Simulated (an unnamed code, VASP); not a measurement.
Two plane-wave programs on InSb

Contents of POSCAR:

```
InSb
1.0
    0.1392282901      3.2875607869      3.2875607869
    3.2875607869      0.1392282901      3.2875607869
    3.2875607869      3.2875607869      0.1392282901
In Sb
1 1
Direct
    0.0035893820      0.0035893820      0.0035893820
    0.2464106180      0.2464106180      0.2464106180
```

File INCAR.step1:

```
PREC = Accurate
ENCUT = 520
EDIFF = 1E-5
ISMEAR = -1
SIGMA = 0.02
LREAL = F
LASPH = T
NELM = 60
ALGO = Normal
ISIF = 2
LWAVE = T
LCHARG = F
NBANDS = 16
GGA = PE
```

INCAR.step2

```
PREC = Accurate
ENCUT = 520
EDIFF = 1E-7
ISMEAR = -1
SIGMA = 0.02
LREAL = F
LASPH = T
NELM = 60
ALGO = Normal
ISIF = 2
LWAVE = F
LCHARG = F
GGA = PE
LHFCALC = T
HFSCREEN = 0.2079
PRECFOCK = Normal
NBANDS = 16
ISTART = 1
```

KPOINTS

```
Automatic mesh
0
Gamma
  4 4 4
```

Input for the unnamed code:

```yaml
crystal:
  lattice:
    - [0.1392282901, 3.2875607869, 3.2875607869]
    - [3.2875607869, 0.1392282901, 3.2875607869]
    - [3.2875607869, 3.2875607869, 0.1392282901]
  atoms:
    - { symbol: In, position: [0.003589382, 0.003589382, 0.003589382] }
    - { symbol: Sb, position: [0.246410618, 0.246410618, 0.246410618] }
kpoints:
  mp_grid: { grid: [4, 4, 4] }
  band_path:
    path:
      - [0.0, 0.0, 0.0]
      - [-0.5, -0.5, 0.0]
      - [-0.375, -0.375, 0.25]
      - [-0.375, 0.0, 0.375]
      - [0.0, 0.0, 0.5]
      - [-0.5, -0.25, 0.25]
      - [-0.028158, -0.028158, -0.028158]
    npoints: 1
hamiltonian:
  xc: hse06
scf:
  occupations: { method: fermi_dirac, width: 0.02 }
  n_extra_bands: 4
output:
  forces: true
  stress: true
  eigenvalues: true
```

Change from the starting cell: epitaxial_111 strain -4.0%.

Alike in both runs: task single point; functional HSE06; k mesh 4 × 4 × 4; occupations fermi-dirac, width 0.02 eV; no spin polarisation.

|  | VASP | unnamed code |
| --- | --- | --- |
| version | VASP 6.6.1 | unnamed code |
| potentials or method | VASP PAW PBE potentials, release 64 (In_d, Sb) | plane waves, PAW |
| plane-wave cutoff (eV) | 520 | 420 |
| valence electrons in the cell | 18 | 28 |

|  | VASP | unnamed code | unnamed code less VASP |
| --- | --- | --- | --- |
| pressure (GPa) | 2.3 | 2.8 | +0.50 |
| traceless stress, the component that is largest in VASP (GPa) | -1.43 | -1.42 | +0.014 |
| rms of the force components (eV/Å) | 0.032 | 0.024 | -0.0081 |

Atom by atom the forces differ by 0.008 eV/Å (rms over components). VASP's potentials hold 18 valence electrons a cell and the unnamed code's 28, so a difference there can come from the potentials and not from the codes. The unnamed code's warnings: stress exchange threshold loose, stress scf threshold loose.

The k mesh is coarse, so the values compare programs but aren't converged. Spin-orbit coupling is off throughout.

How long it took:

- unnamed code: 19 s of wall time on 1 NVIDIA H100 GPU, with 2 threads of an AMD EPYC 7R13 (Zen 3).

Each time is that of a single run on a host shared with other jobs, which can slow it. A time includes anything else that the run computed. The unnamed code was a development build. These times show the scale of the cost.
